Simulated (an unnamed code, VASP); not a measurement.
**One calculation of MgAgC6N6, two programs**

Contents of INCAR:

```
ALGO = Normal
EDIFF = 1E-6
ENCUT = 840
GGA = PE
GGA_COMPAT = False
ISIF = 2
ISMEAR = 0
LASPH = True
LCHARG = True
LELF = True
LREAL = False
LVHAR = True
LWAVE = False
NBANDS = 54
NELM = 120
PREC = Accurate
SIGMA = 0.1
```

The input KPOINTS:

```
k-points
0
Gamma
  4 4 4
```

Contents of POSCAR:

```
MgAgC6N6
1.0
    0.0000000000      5.2670000000      5.2670000000
    5.2670000000      0.0000000000      5.2670000000
    5.2670000000      5.2670000000      0.0000000000
Mg Ag C N
1 1 6 6
Direct
    0.5000000000      0.5000000000      0.5000000000
    0.0000000000      0.0000000000      0.0000000000
    0.8080501200      0.1919498800      0.1919498800
    0.1919498800      0.8080501200      0.1919498800
    0.1919498800      0.1919498800      0.8080501200
    0.1919498800      0.8080501200      0.8080501200
    0.8080501200      0.1919498800      0.8080501200
    0.8080501200      0.8080501200      0.1919498800
    0.6969812000      0.3030188000      0.3030188000
    0.3030188000      0.6969812000      0.3030188000
    0.3030188000      0.3030188000      0.6969812000
    0.3030188000      0.6969812000      0.6969812000
    0.6969812000      0.3030188000      0.6969812000
    0.6969812000      0.6969812000      0.3030188000
```

Input for the unnamed code:

```yaml
crystal:
  lattice:
    - [0.0, 5.267, 5.267]
    - [5.267, 0.0, 5.267]
    - [5.267, 5.267, 0.0]
  atoms:
    - { symbol: Mg, position: [0.5, 0.5, 0.5] }
    - { symbol: Ag, position: [0.0, 0.0, 0.0] }
    - { symbol: C, position: [0.80805012, 0.19194988, 0.19194988] }
    - { symbol: C, position: [0.19194988, 0.80805012, 0.19194988] }
    - { symbol: C, position: [0.19194988, 0.19194988, 0.80805012] }
    - { symbol: C, position: [0.19194988, 0.80805012, 0.80805012] }
    - { symbol: C, position: [0.80805012, 0.19194988, 0.80805012] }
    - { symbol: C, position: [0.80805012, 0.80805012, 0.19194988] }
    - { symbol: "N", position: [0.6969812, 0.3030188, 0.3030188] }
    - { symbol: "N", position: [0.3030188, 0.6969812, 0.3030188] }
    - { symbol: "N", position: [0.3030188, 0.3030188, 0.6969812] }
    - { symbol: "N", position: [0.3030188, 0.6969812, 0.6969812] }
    - { symbol: "N", position: [0.6969812, 0.3030188, 0.6969812] }
    - { symbol: "N", position: [0.6969812, 0.6969812, 0.3030188] }
basis:
  ecutwfc: 420
kpoints:
  mp_grid: { grid: [4, 4, 4] }
hamiltonian:
  xc: pbe
scf:
  occupations: { method: gaussian, width: 0.1 }
  lower_state_search: "off"
output:
  forces: true
  stress: true
  eigenvalues: true
```

Alike in both runs: task single point; functional PBE; k mesh 4 × 4 × 4; occupations gaussian, width 0.1 eV; no spin polarisation.

|  | VASP | unnamed code |
| --- | --- | --- |
| version | VASP 6.6.1 | unnamed code |
| potentials or method | VASP PAW PBE potentials, release 64 (Mg_sv, Ag_sv_GW, C, N) | scalar-relativistic, plane waves, PAW |
| plane-wave cutoff (eV) | 840 | 420 |
| valence electrons in the cell | 83 | 83 |

```tsv
	VASP	unnamed code	unnamed code less VASP
gap on the k mesh at the Fermi level (eV)	none	none	-
pressure (GPa)	4.2	3.8	-0.36
rms of the force components (eV/Å)	0.959	1.157	+0.1985
```

Atom by atom the forces differ by 0.201 eV/Å (rms over components). A gap of «none» marks a metal or a gap that the smearing closes. The functional is the same, so the differences come from potentials, cutoffs and numerics.

Noted on VASP's run: the standard files for N, O and F lose accuracy on very short bonds.

Run times:

|  | unnamed code | VASP |
| --- | --- | --- |
| wall time | 18 s | not given |
| run on | 1 thread | 1 core |
| processor | Intel Xeon at 2.5 GHz (Skylake/Cascade Lake) | Intel Xeon 6975P-C (Granite Rapids) |
| launch command | `dft run input.yaml --threads 1 --pin off --max-ram 2560MiB --backend cpu --events-out ev --progress --plain --runs-dir out` | `mpirun -np 1 vasp_std > vasp.out` |

Each time is that of a single run on a shared host, so it is rough. A time includes anything else that the run computed. The unnamed code was a development build. These times show the scale of the cost.
